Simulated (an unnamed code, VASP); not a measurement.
# H: VASP beside the unnamed code

Contents of INCAR:

```
SYSTEM = H
PREC = Accurate ; ENCUT = 1230
EDIFF = 1E-7 ; ISMEAR = 0
SIGMA = 0.02 ; LREAL = .FALSE.
LASPH = .TRUE. ; NELM = 120
ALGO = Normal ; ISIF = 3
LWAVE = .FALSE. ; LCHARG = .FALSE.
GGA = PE ; IBRION = 2
NSW = 70 ; EDIFFG = -0.02
GGA_COMPAT = .FALSE. ; NELMIN = 4
```

The input KPOINTS:

```
regular mesh
0
G
  6 6 4
  0 0 0
```

File POSCAR:

```
H
1.0
    2.3784155789     -2.2540820768      0.0000000000
    2.3784155789      2.2540820768      0.0000000000
    0.0000000000      0.0000000000      4.5123637547
H
4
Direct
    0.9400013801      0.0599986199      0.0577145415
    0.4400013801      0.5599986199      0.4422854585
    0.5599986199      0.4400013801      0.5577145415
    0.0599986199      0.9400013801      0.9422854585
```

Input for the unnamed code:

```yaml
crystal:
  lattice:
    - [2.3784155789, -2.2540820768, 0.0]
    - [2.3784155789, 2.2540820768, 0.0]
    - [0.0, 0.0, 4.5123637547]
  atoms:
    - { symbol: H, position: [0.9400013801, 0.0599986199, 0.0577145415] }
    - { symbol: H, position: [0.4400013801, 0.5599986199, 0.4422854585] }
    - { symbol: H, position: [0.5599986199, 0.4400013801, 0.5577145415] }
    - { symbol: H, position: [0.0599986199, 0.9400013801, 0.9422854585] }
basis:
  ecutwfc: 420
kpoints:
  mp_grid: { grid: [6, 6, 4] }
hamiltonian:
  xc: pbe
scf:
  occupations: { method: gaussian, width: 0.02 }
output:
  forces: true
  stress: true
  eigenvalues: true
relax:
  adjacent_minimum: "off"
  f_tol: 0.02
  max_steps: 50
  cell: { stress_tol: 0.03 }
```

Alike in both runs: task relaxation of cell and atoms; functional PBE; k mesh 6 × 6 × 4; occupations gaussian, width 0.02 eV; no spin polarisation.

```csv
,VASP,unnamed code
version,VASP 6.6.1,unnamed code
potentials or method,"VASP PAW PBE potentials, release 64 (H_h), cutoff 1230 eV","scalar-relativistic, plane waves, PAW"
valence electrons in the cell,4,4
```

```csv
,VASP,unnamed code,unnamed code less VASP
"gap on the k mesh at the Fermi level, each at its own relaxed structure (eV)",9.45,9.46,+0.007
relaxed volume (Å³/atom),14.98,15.53,+0.548
relaxed length of the cell vector where the two differ most in proportion (Å),4.852,4.916,+0.0646
```

Noted on VASP's run: the volume moved by over 15 %.

How long it took:

- unnamed code: 7.6 s of wall time on 2 threads of an Arm Neoverse V1, started by `dft run input.yaml --threads 2 --pin off --max-ram 5120MiB --backend cpu --events-out ev --progress --plain --runs-dir out`.

Each time is that of a single run on a host shared with other jobs, which can slow it. The unnamed code's time covers its whole relaxation, of 16 steps. The unnamed code was a development build. These times show the scale of the cost.
